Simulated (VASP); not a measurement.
KNa3Ge: single point with PBE

The system is KNa3Ge.

```
K Na Ge
1.0
     5.84665    0.00000    0.00000
     0.00000    5.84665    0.00000
     0.00000    0.00000    5.84665
K Na Ge
1 3 1
Direct
  0.50000 0.50000 0.50000
  0.00000 0.50000 0.50000
  0.50000 0.00000 0.50000
  0.50000 0.50000 0.00000
  0.00000 0.00000 0.00000
```

The cell was generated, and may not be a known phase.

```json
{
  "Program": "VASP 6.6.1",
  "Task": "single point",
  "Functional": "PBE",
  "Potentials or basis": "VASP PAW PBE potentials, release 64 (K_sv, Na_pv, Ge_d)",
  "Cutoff": "500 eV",
  "k mesh": "4 × 4 × 4",
  "Occupations": "gaussian, width 0.1 eV",
  "Spin": "no spin polarisation"
}
```

```yaml
Pressure: 0.0 GPa
Band_gap_on_the_k_mesh: zero (bands 22 and 23 overlap by 0.67 eV)
```

Levels at points of the mesh, in eV from the Fermi level:
```tsv
k point	band 18	band 19	band 20	band 21	band 22	band 23	band 24	band 25	band 26	band 27
(0.00, 0.00, 0.00)	-16.91	-7.34	-2.03	-0.22	-0.22	-0.22	0.99	0.99	2.73	2.73
(0.50, 0.00, 0.00)	-16.91	-7.28	-2.36	-0.25	-0.04	-0.04	1.23	1.53	2.17	2.17
(0.50, 0.50, 0.00)	-16.91	-7.23	-1.41	-1.41	-0.99	0.28	0.94	1.95	1.95	2.30
(0.50, 0.50, 0.50)	-16.93	-7.19	-0.98	-0.98	-0.98	0.23	0.34	0.34	0.34	3.03
```

Wall time 91 s on 1 thread of Intel Xeon 8481C, with other jobs on the host, peak memory 0.34 GiB.
